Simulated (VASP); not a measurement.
# FeBiO4 (Cmmm) in VASP: single point with PBE

Aim: the single point of FeBiO4 with PBE.

Program: VASP 6.6.1. These are calculated values, not measurements. Logs are shortened: lines on timing, memory, paths and dates and some standing lists are left out, and cuts for length are marked.

**1. The cell of the first run**

Symmetry: Cmmm, No. 65, orthorhombic system. The conventional cell has a = 6.695 Å, b = 6.791 Å, c = 3.261 Å, α = 90.00°, β = 90.00°, γ = 90.00°. Fe (site symmetry mmm) has 6 O at 1.84 to 2.00 Å within 2.4 Å. Bi (site symmetry mmm) has 6 O at 2.22 to 2.23 Å within 2.9 Å. O (site symmetry m2m) has 2 Fe at 2.00 Å and 1 Bi at 2.23 Å and 5 O at 2.32 to 2.72 Å within 2.8 Å. O (site symmetry 2mm) has 1 Fe at 1.84 Å and 2 Bi at 2.22 Å within 2.4 Å.

**2. Single point, PBE, collinear spin, ferromagnetic start**

INCAR reads:

```
  ALGO = Normal
  EDIFF = 1E-6
  ENCUT = 520
  GGA = PE
  ISIF = 2
  ISMEAR = 0
  ISPIN = 2
  KPAR = 4
  LASPH = True
  LCHARG = False
  LMAXMIX = 4
  LORBIT = 11
  LREAL = False
  LWAVE = False
  MAGMOM = 2.47 0 0 0 0 0
  NBANDS = 36
  NELM = 150
  PREC = Accurate
  SIGMA = 0.1
```

KPOINTS reads:

```
k-points
0
Gamma
  8 8 12
```

POSCAR reads:

```
FeBiO4
1.0
    3.3957417844     -3.3476749825      0.0000000000
    3.3957417844      3.3476749825      0.0000000000
    0.0000000000      0.0000000000      3.2607476842
Fe Bi O
1 1 4
Direct
    0.5000000000      0.5000000000      0.5000000000
    0.0000000000      0.0000000000      0.0000000000
    0.3290538017      0.3290538017      0.0000000000
    0.6709461983      0.6709461983      0.0000000000
    0.2253069933      0.7746930067      0.5000000000
    0.7746930067      0.2253069933      0.5000000000
```

Potentials or basis: VASP PAW PBE potentials, release 64 (Fe, Bi_d, O).

On the command line:

```sh
$ cat potpaw_PBE.64/Fe/POTCAR potpaw_PBE.64/Bi_d/POTCAR potpaw_PBE.64/O/POTCAR > POTCAR
$ mpirun -np 4 vasp_std > vasp.out
```

OUTCAR:

```text
EDIFF = 1E-6
   ENCUT = 520
   GGA = PE
   ISIF = 2
   ISMEAR = 0
   ISPIN = 2
   LASPH = True
   LORBIT = 11
   LREAL = False
   NELM = 150
   PREC = Accurate

 ion  position               nearest neighbor table
   1  0.500  0.500  0.500-   5 1.84   6 1.84   3 2.00   4 2.00   3 2.00   4 2.00
   2  0.000  0.000  0.000-   5 2.22   6 2.22   5 2.22   6 2.22   3 2.23   4 2.23
   3  0.329  0.329  0.000-   1 2.00   1 2.00   2 2.23
   4  0.671  0.671  0.000-   1 2.00   1 2.00   2 2.23
   5  0.225  0.775  0.500-   1 1.84   2 2.22   2 2.22
   6  0.775  0.225  0.500-   1 1.84   2 2.22   2 2.22

  LATTYP: Found a base centered orthorhombic cell.
 ALAT       =     6.6953499650
 B/A-ratio  =     1.0143582642
 C/A-ratio  =     0.4870167656

  Lattice vectors:

 A1 = (  -3.3957417844,  -3.3476749825,   0.0000000000)
 A2 = (   3.3957417844,  -3.3476749825,   0.0000000000)
 A3 = (   0.0000000000,   0.0000000000,   3.2607476842)

Analysis of symmetry for initial positions (statically):
=====================================================================
 Subroutine PRICEL returns:
 Original cell was already a primitive cell.

 Routine SETGRP: Setting up the symmetry group for a
 base centered orthorhombic supercell.

 Subroutine GETGRP returns: Found  8 space group operations
 (whereof  8 operations were pure point group operations)
 out of a pool of  8 trial point group operations.

The static configuration has the point symmetry D_2h.

Analysis of symmetry for dynamics (positions and initial velocities):
=====================================================================
 Subroutine PRICEL returns:
 Original cell was already a primitive cell.

 Routine SETGRP: Setting up the symmetry group for a
 base centered orthorhombic supercell.

 Subroutine GETGRP returns: Found  8 space group operations
 (whereof  8 operations were pure point group operations)
 out of a pool of  8 trial point group operations.

The dynamic configuration has the point symmetry D_2h.

Analysis of structural, dynamic, and magnetic symmetry:
=====================================================================
 Subroutine PRICEL returns:
 Original cell was already a primitive cell.

 Routine SETGRP: Setting up the symmetry group for a
 base centered orthorhombic supercell.

 Subroutine GETGRP returns: Found  8 space group operations
 (whereof  8 operations were pure point group operations)
 out of a pool of  8 trial point group operations.

The overall configuration has the point symmetry D_2h.

 Subroutine INISYM returns: Found  8 space group operations
 (whereof  8 operations are pure point group operations),
 and found     1 'primitive' translations

----------------------------------------------------------------------------------------

                                     Primitive cell

  volume of cell :      74.1353

  direct lattice vectors                    reciprocal lattice vectors
     3.395741784 -3.347674983  0.000000000     0.147243233 -0.149357391  0.000000000
     3.395741784  3.347674983  0.000000000     0.147243233  0.149357391  0.000000000
     0.000000000  0.000000000  3.260747684     0.000000000  0.000000000  0.306678129

  length of vectors
     4.768436857  4.768436857  3.260747684     0.209733640  0.209733640  0.306678129

  position of ions in fractional coordinates (direct lattice)
     0.500000000  0.500000000  0.500000000
     0.000000000  0.000000000  0.000000000
     0.329053802  0.329053802  0.000000000
     0.670946198  0.670946198  0.000000000
     0.225306993  0.774693007  0.500000000
     0.774693007  0.225306993  0.500000000

  ion indices of the primitive-cell ions
   primitive index   ion index
                 1           1
                 2           2
                 3           3
                 4           4
                 5           5
                 6           6

----------------------------------------------------------------------------------------

 KPOINTS: k-points

Automatic generation of k-mesh.
 Grid dimensions read from file:
[... 27 lines left out ...]
  0.125000  0.125000  0.000000      2.000000
[... 16 lines left out ...]
  0.125000  0.000000  0.083333      8.000000
  0.250000  0.000000  0.083333      8.000000
 [... further k-points ...]
   k-points           NKPTS =    147   k-points in BZ     NKDIM =    147   number of bands    NBANDS=     36
   number of dos      NEDOS =    301   number of ions     NIONS =      6
   total plane-waves  NPLWV =  31104
   dimension x,y,z NGX =    36 NGY =   36 NGZ =   24
   dimension x,y,z NGXF=    72 NGYF=   72 NGZF=   48
   ions per type =               1   1   4
   NGX,Y,Z   is equivalent  to a cutoff of  12.55, 12.55, 12.24 a.u.
   NGXF,Y,Z  is equivalent  to a cutoff of  25.10, 25.10, 24.47 a.u.
 SYSTEM =  unknown system
   PREC   = accura    normal or accurate (medium, high low for compatibility)
   ISTART =      0    job   : 0-new  1-cont  2-samecut
   ICHARG =      2    charge: 1-file 2-atom 10-const
   ISPIN  =      2    spin polarized calculation?
   LNONCOLLINEAR =      F non collinear calculations
   LSORBIT =      F    spin-orbit coupling
   LASPH  =      T    aspherical Exc in radial PAW
   ENCUT  =  520.0 eV  38.22 Ry    6.18 a.u.   8.87  8.87  6.06*2*pi/ulx,y,z
   NELM   =    150;   NELMIN=  2; NELMDL= -5     # of ELM steps
   EDIFF  = 0.1E-05   stopping-criterion for ELM
   LREAL  =      F    real-space projection
   EDIFFG = 0.1E-04   stopping-criterion for IOM
   NSW    =      0    number of steps for IOM
   IBRION =     -1    ionic relax: 0-MD 1-quasi-New 2-CG
   NFREE  =      0    steps in history (QN), initial steepest desc. (CG)
   ISIF   =      2    stress and relaxation
   ISYM   =      2    0-nonsym 1-usesym 2-fastsym
   POTIM  = 0.5000    time-step for ionic-motion
   TEBEG  =    0.0;   TEEND  =   0.0 temperature during run
   PSTRESS=    0.0 pullay stress
   NELECT =      47.0000    total number of electrons
   NUPDOWN=      -1.0000    fix difference up-down
   EMIN   =  10.00;   EMAX   =-10.00  energy-range for DOS
   EFERMI =   0.00;   METHOD = LEGACY
   ISMEAR =     0;   SIGMA  =   0.10  broadening in eV -4-tet -1-fermi 0-gaus
   EFERMI_NEDOS =   21; number of points for ismear=-14 and -15
   IALGO  =     38    algorithm
   IMIX   =      4    mixing-type and parameters
     AMIX     =   0.40;   BMIX     =  1.00
     AMIX_MAG =   1.60;   BMIX_MAG =  1.00
  volume/ion in A,a.u.               =      12.36        83.38
  Fermi-wavevector in a.u.,A,eV,Ry     =   1.406368  2.657651 26.910580  1.977872
  Thomas-Fermi vector in A             =   2.528736
   LORBIT       =     11    0 simple, 1 ext, 2 COOP (PROOUT), +10 PAW based schemes
   GGA     = PE    functional components
   LHFCALC =     F    Hartree Fock is set to
   AEXX    =    0.0000 exact exchange contribution
   IVDW    =     0    specifies the selected vdW correction
   LEPSILON=     F    determine dielectric tensor
   LRPA    =     F    only Hartree local field effects (RPA)
 spin polarized calculation
 Gauss-broadening in eV      SIGMA  =   0.10
  energy-cutoff  :      520.00
  volume of cell :       74.14
 maximum number of plane-waves:      2028
   NGX = 17   NGY = 17   NGZ = 13

 number of electron      47.0000004 magnetization       2.8179860

 Free energy of the ion-electron system (eV)
  ---------------------------------------------------
  ext. energy  EPLUGINS =         0.00000000
  ---------------------------------------------------
  free energy    TOTEN  =       -37.76674382 eV

  energy without entropy =      -37.75392676  energy(sigma->0) =      -37.76033529

 E-fermi :   4.6742     XC(G=0): -10.9056

 val. band max:        4.6721290380   @ k =   0.5000   0.2500   0.4167
 cond. band min:       4.6827464175   @ k =   0.3750   0.2500   0.4167
 fundamental gap:      0.0106173794
 Fermi energy:         4.6742250209

 spin component 1

 k-point     1 :       0.0000    0.0000    0.0000
  band No.  band energies     occupation
      1     -18.3664      1.00000
      2     -18.0168      1.00000
      3     -17.9854      1.00000
      4     -17.8934      1.00000
      5     -17.8736      1.00000
      6     -14.8905      1.00000
[... 901 lines left out ...]
     34      16.1649      0.00000
     35      18.9668      0.00000

 [... further k-points ...]

 spin component 2

 k-point     1 :       0.0000    0.0000    0.0000
  band No.  band energies     occupation
      1     -18.3587      1.00000
      2     -18.0125      1.00000
      3     -17.9808      1.00000
      4     -17.8903      1.00000
      5     -17.8713      1.00000
      6     -14.7729      1.00000
[... 901 lines left out ...]
     34      16.3270      0.00000
     35      19.3367      0.00000

 [... further k-points ...]

 [bands above 35 left out]

------------------------ aborting loop because EDIFF is reached ----------------------------------------

  FORCE on cell =-STRESS in cart. coord.  units (eV):
  Direction    XX          YY          ZZ          XY          YZ          ZX
  --------------------------------------------------------------------------------------
  -------------------------------------------------------------------------------------
  Total       -0.1113336      0.3873063      0.2003245     -0.0000000      0.0000000      0.0000000
  in kB       -2.4060880      8.3702811      4.3293184     -0.0000000      0.0000000      0.0000000
  external PRESSURE =       3.4311705 kB  Pullay stress =       0.0000000 kB

 VOLUME and BASIS-vectors are now :
 -----------------------------------------------------------------------------
  energy-cutoff  :      520.00
  volume of cell :       74.14
      direct lattice vectors                 reciprocal lattice vectors
     3.395741784 -3.347674983  0.000000000     0.147243233 -0.149357391  0.000000000
     3.395741784  3.347674983  0.000000000     0.147243233  0.149357391  0.000000000
     0.000000000  0.000000000  3.260747684     0.000000000  0.000000000  0.306678129

 POSITION                                       TOTAL-FORCE (eV/Angst)
 -----------------------------------------------------------------------------------
      3.39574      0.00000      1.63037         0.000000      0.000000     -0.000000
      0.00000      0.00000      0.00000         0.000000      0.000000     -0.000000
      2.23476      0.00000      0.00000        -0.057555      0.000000     -0.000000
      4.55672      0.00000      0.00000         0.057555      0.000000     -0.000000
      3.39574      1.83917      1.63037         0.000000      0.139950      0.000000
      3.39574     -1.83917      1.63037         0.000000     -0.139950     -0.000000
 -----------------------------------------------------------------------------------
    total drift:                                0.000000      0.000000     -0.000000

  FREE ENERGIE OF THE ION-ELECTRON SYSTEM (eV)
  ---------------------------------------------------
  free  energy   TOTEN  =       -37.7667438215 eV

  energy  without entropy=      -37.7539267630  energy(sigma->0) =      -37.76033529

 total charge

# of ion       s       p       d       tot
------------------------------------------
    1        0.406   0.639   6.000   7.044
    2        1.515   0.977  10.113  12.605
    3        1.583   3.341   0.000   4.924
    4        1.583   3.341   0.000   4.924
    5        1.586   3.400   0.000   4.986
    6        1.586   3.400   0.000   4.986
--------------------------------------------------
tot          8.259  15.098  16.113  39.470

 magnetization (x)

# of ion       s       p       d       tot
------------------------------------------
    1        0.018   0.019   2.380   2.417
    2       -0.008   0.015   0.005   0.012
    3        0.008   0.046   0.000   0.054
    4        0.008   0.046   0.000   0.054
    5        0.004   0.069   0.000   0.073
    6        0.004   0.069   0.000   0.073
--------------------------------------------------
tot          0.035   0.264   2.385   2.684
```

Run time: 5.6 min. Hardware: 4 MPI ranks of Oxide Virtual Turin-like, shared host; peak memory 0.61 GiB.

Results:

- Free energy: -37.7667 eV
- Pressure: 0.3 GPa
- Largest force: 0.140 eV/Å
- Net moment: 2.82 μB per cell
- Site moments: Fe +2.42; Bi +0.01; O +0.05, +0.07 (each value once) μB
- Valence electrons inside the program's atomic spheres: Fe 7.04; Bi 12.61; O 4.92, 4.99 (each value once)

Forces on the atoms (eV/Å):
```
Fe   0.000  0.000  0.000
Bi   0.000  0.000  0.000
O   -0.058  0.000  0.000
O    0.058  0.000  0.000
O    0.000  0.140  0.000
O    0.000 -0.140  0.000
```

Stress tensor (GPa, compression positive):
```
-0.24  0.00  0.00
 0.00  0.84  0.00
 0.00  0.00  0.43
```

Caveat: spin-orbit coupling is left out, which moves the levels of the heavy elements; a cell with one magnetic atom can't hold antiferromagnetic order, which such compounds often take; semilocal functionals often make such compounds metallic where correlation or magnetic order opens a gap, which also shifts bond lengths.
